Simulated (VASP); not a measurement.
Crystal: SiNi2.

```
CELL_PARAMETERS angstrom
4.99000 0.00000 0.00000
0.00000 3.72000 0.00000
0.00000 0.00000 7.03000
ATOMIC_POSITIONS crystal
Ni 0.32500 0.75000 0.93700
Ni 0.67500 0.25000 0.06300
Ni 0.17500 0.25000 0.43700
Ni 0.82500 0.75000 0.56300
Ni 0.45800 0.75000 0.29700
Ni 0.54200 0.25000 0.70300
Ni 0.04200 0.25000 0.79700
Ni 0.95800 0.75000 0.20300
Si 0.78600 0.75000 0.88600
Si 0.21400 0.25000 0.11400
Si 0.71400 0.25000 0.38600
Si 0.28600 0.75000 0.61400
```

```yaml
Program: VASP 6.6.1
Task: relaxation of cell and atoms
Functional: PBE
Dispersion: D4
Potentials_or_basis: VASP PAW PBE potentials, release 64 (Ni, Si)
Cutoff: 600 eV
k_mesh: 6 × 7 × 4
Occupations: fermi-dirac, width 0.05 eV
Spin: collinear spin, ferromagnetic start
Starting_moments: "[1.0, 1.0, 1.0, 1.0, 1.0, 1.0, 1.0, 1.0, 0.0, 0.0, 0.0, 0.0] μB"
```

At the start: pressure -3.4 GPa; volume 10.87 Å³/atom.

Problem. How do energy, volume and symmetry change on relaxing?

Solution. Over 15 steps the energy falls by 5.0 meV/atom and the volume is 10.67 Å³/atom (-1.9 %); space group Pnma (No. 62, to 0.1 Å) before and after; moment 0.00 μB per cell.

Step by step:
| step | energy change (eV) | largest force (eV/Å) | pressure (GPa) | volume (Å³) |
| --- | --- | --- | --- | --- |
| 1 | 0.0000 | 0.3646 | -3.36 | 130.50 |
| 2 | -0.0237 | 0.1564 | 3.84 | 126.23 |
| 3 | -0.0402 | 0.2103 | 0.86 | 127.86 |
| 4 | -0.0526 | 0.1173 | 0.18 | 128.17 |
| 5 | -0.0532 | 0.1347 | 0.05 | 128.26 |
| 6 | -0.0559 | 0.0686 | -0.22 | 128.37 |
| 7 | -0.0563 | 0.0434 | -0.44 | 128.48 |
| 8 | -0.0578 | 0.0461 | 0.13 | 128.08 |
| 9 | -0.0579 | 0.0474 | 0.09 | 128.03 |
| 10 | -0.0579 | 0.0505 | 0.14 | 127.93 |
| 11 | -0.0595 | 0.0325 | 0.30 | 127.94 |
| 12 | -0.0597 | 0.0325 | 0.21 | 127.95 |
| 13 | -0.0598 | 0.0138 | -0.24 | 128.23 |
| 14 | -0.0600 | 0.0213 | -0.24 | 128.09 |
| 15 | -0.0602 | 0.0095 | -0.04 | 128.04 |

Final structure:
```
Ni Si
1.0
     4.92237    0.00000    0.00000
     0.00000    3.70930    0.00000
     0.00000    0.00000    7.01282
Ni Si
8 4
Direct
  0.32855 0.75000 0.93975
  0.67145 0.25000 0.06025
  0.17145 0.25000 0.43975
  0.82855 0.75000 0.56025
  0.45733 0.75000 0.29294
  0.54267 0.25000 0.70706
  0.04267 0.25000 0.79294
  0.95733 0.75000 0.20706
  0.79144 0.75000 0.88640
  0.20856 0.25000 0.11360
  0.70856 0.25000 0.38640
  0.29144 0.75000 0.61360
```

Caveat: the moments typed at the start vanished in this run.

Timing: the PBE+D4 cell relaxation behind this (12 atoms in its input) took 45 min on 4 MPI ranks of Intel Xeon Platinum 8259CL (Skylake/Cascade Lake). Command: `mpirun -np 4 vasp_std > vasp.out`. The host was shared with other jobs.
